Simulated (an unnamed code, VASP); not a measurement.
## One calculation of AlH2, two programs

File INCAR:

```
PREC     = Accurate       # precision mode
ENCUT    = 600            # plane-wave cutoff, eV
EDIFF    = 1E-6           # SCF threshold, eV
ISMEAR   = 0              # smearing method
SIGMA    = 0.1            # smearing width, eV
LREAL    = False          # projectors in reciprocal space
LASPH    = True           # aspherical terms in the spheres
NELM     = 100            # most SCF steps
ALGO     = Normal         # electronic algorithm
ISIF     = 3              # what is computed and relaxed
LWAVE    = False          # write WAVECAR
LCHARG   = False          # write CHGCAR
GGA      = PE             # functional
IBRION   = 2              # ionic algorithm
NSW      = 90             # ionic steps
EDIFFG   = -0.04          # ionic threshold
```

File KPOINTS:

```
Automatic mesh
0
Gamma
  6 6 6
```

POSCAR

```
AlH2
1.0
    2.0347039300     -2.8705804400      0.0000000000
    2.0347039300      2.8705804400      0.0000000000
    0.0000000000      0.0000000000      2.7012850700
Al H
1 2
Direct
    0.5000000000      0.5000000000      0.5000000000
    0.8697543100      0.1302456900      0.5000000000
    0.1302456900      0.8697543100      0.5000000000
```

Input for the unnamed code:

```yaml
crystal:
  lattice:
    - [2.03470393, -2.87058044, 0.0]
    - [2.03470393, 2.87058044, 0.0]
    - [0.0, 0.0, 2.70128507]
  atoms:
    - { symbol: Al, position: [0.5, 0.5, 0.5] }
    - { symbol: H, position: [0.86975431, 0.13024569, 0.5] }
    - { symbol: H, position: [0.13024569, 0.86975431, 0.5] }
basis:
  ecutwfc: 420
kpoints:
  mp_grid: { grid: [6, 6, 6] }
hamiltonian:
  xc: pbe
scf:
  occupations: { method: gaussian, width: 0.1 }
  lower_state_search: "off"
output:
  forces: true
  stress: true
  eigenvalues: true
relax:
  adjacent_minimum: "off"
  f_tol: 0.04
  max_steps: 70
  cell: { stress_tol: 0.4 }
```

Alike in both runs: task relaxation of cell and atoms; functional PBE; k mesh 6 × 6 × 6; occupations gaussian, width 0.1 eV; no spin polarisation.

```csv
,VASP,unnamed code
version,VASP 6.6.1,unnamed code
potentials or method,"VASP PAW PBE potentials, release 64 (Al, H)","scalar-relativistic, plane waves, PAW"
plane-wave cutoff (eV),600,420
valence electrons in the cell,5,5
```

```csv
,VASP,unnamed code,unnamed code less VASP
"gap on the k mesh at the Fermi level, each at its own relaxed structure (eV)",none,none,-
relaxed volume (Å³/atom),8.83,8.92,+0.094
relaxed length of the cell vector where the two differ most in proportion (Å),2.661,2.682,+0.0210
```

A gap of «none» marks a metal or a gap that the smearing closes.

The k mesh is coarse, so the values compare programs but aren't converged. Noted on VASP's run: the volume moved by over 15 %.

Time and hardware:

- unnamed code: 18 s of wall time on 1 thread of an Intel Xeon at 2.5 GHz (Skylake/Cascade Lake), started by `dft run input.yaml --threads 1 --pin off --max-ram 2560MiB --backend cpu --events-out ev --progress --plain --runs-dir out`.

Each time is that of a single run on a host shared with other jobs, which can slow it. The unnamed code's time covers its whole relaxation, of 9 steps. The unnamed code was a development build.
